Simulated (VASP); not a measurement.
Write the native input for VASP 6.6.1 that does the following.

```yaml
Task: single point
Functional: PBEsol
Potentials_or_basis: VASP PAW PBE potentials, release 64 (Cd, Se)
Cutoff: 520 eV
k_mesh: 9 × 9 × 9
Occupations: fermi-dirac, width 0.05 eV
Spin: no spin polarisation
Dipole_correction: no
Further_INCAR_settings: ALGO = Normal; EDIFF = 1e-07; NBANDS = 29
```

The structure of Cd3Se lies in POSCAR:

```
Cd3Se
1.0
   -2.0809818488      2.0809818488      6.2064648191
    2.0809818488     -2.0809818488      6.2064648191
    2.0809818488      2.0809818488     -6.2064648191
Cd Se
3 1
Direct
    0.5000000000      0.5000000000      0.0000000000
    0.2500000000      0.7500000000      0.5000000000
    0.7500000000      0.2500000000      0.5000000000
    0.0000000000      0.0000000000      0.0000000000
```

The input as run:

INCAR

```
SYSTEM = Cd3Se
ALGO     = Normal         ! electronic algorithm
EDIFF    = 1E-7           ! SCF threshold, eV
ENCUT    = 520            ! plane-wave cutoff, eV
GGA      = PS             ! functional
ISIF     = 2              ! what is computed and relaxed
ISMEAR   = -1             ! smearing method
LASPH    = .TRUE.         ! aspherical terms in the spheres
LCHARG   = .TRUE.         ! write CHGCAR
LELF     = .TRUE.         ! ELF
LREAL    = .FALSE.        ! projectors in reciprocal space
LVHAR    = .TRUE.       
LWAVE    = .FALSE.        ! write WAVECAR
NBANDS   = 29             ! bands
NELM     = 100            ! most SCF steps
PREC     = Accurate       ! precision mode
SIGMA    = 0.05           ! smearing width, eV
```

KPOINTS

```
k-points
0
G
  9 9 9
  0 0 0
```

Potentials or basis: VASP PAW PBE potentials, release 64 (Cd, Se).

Command:

```console
$ cat potpaw_PBE.64/Cd/POTCAR potpaw_PBE.64/Se/POTCAR > POTCAR
$ mpirun -np 1 vasp_std > vasp.out
```

It gave:

```yaml
Pressure: -5.1 GPa
Band_gap_on_the_k_mesh: zero (bands 21 and 22 overlap by 1.55 eV)
```

Caveat: the cell stands under tension; the PAW data sets were made with another functional, which shifts forces and pressure a little.

Wall time 4.8 min on 1 thread of AMD EPYC 9R45 96-Core Processor (Zen 5), on a shared host, peak memory 0.48 GiB.
